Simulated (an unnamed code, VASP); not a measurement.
Sn2O: VASP beside the unnamed code

```
CELL_PARAMETERS angstrom
3.21995 0.00000 0.00000
-1.60998 2.78856 0.00000
0.00000 0.00000 6.25248
ATOMIC_POSITIONS crystal
Sn 0.66667 0.33333 0.26278
Sn 0.33333 0.66667 0.73722
O 0.00000 0.00000 0.00000
```

Alike in both runs: task relaxation of cell and atoms; functional PBEsol; k mesh 18 × 18 × 8; occupations gaussian, width 0.1 eV; no spin polarisation.

|  | VASP | unnamed code |
| --- | --- | --- |
| version | VASP 6.6.1 | unnamed code |
| potentials or method | VASP PAW PBE potentials, release 64 (Sn_d, O) | scalar-relativistic, plane waves, PAW |
| plane-wave cutoff (eV) | 600 | 420 |
| valence electrons in the cell | 34 | 34 |

VASP gave:

| Item | Value |
| --- | --- |
| gap on the k mesh at the Fermi level, each at its own relaxed structure (eV) | none |
| relaxed volume (Å³/atom) | 18.83 |
| relaxed length of the cell vector where the two differ most in proportion (Å) | 3.213 |

Which values does the unnamed code return?

gap on the k mesh at the Fermi level, each at its own relaxed structure (eV): none; relaxed volume (Å³/atom): 18.84; relaxed length of the cell vector where the two differ most in proportion (Å): 3.214.

VASP's potentials were made for PBE, not for PBEsol. A gap of «none» marks a metal or a gap that the smearing closes.

Time and hardware:

- unnamed code: 90 s of wall time on 1 thread of an Arm Neoverse V2, started by `dft run input.yaml --threads 1 --pin off --max-ram 2560MiB --backend cpu --events-out ev --progress --plain --runs-dir out`.

Each run was timed once on a shared host, so it is rough. The unnamed code's time covers its whole relaxation, of 6 steps. The unnamed code was a development build.
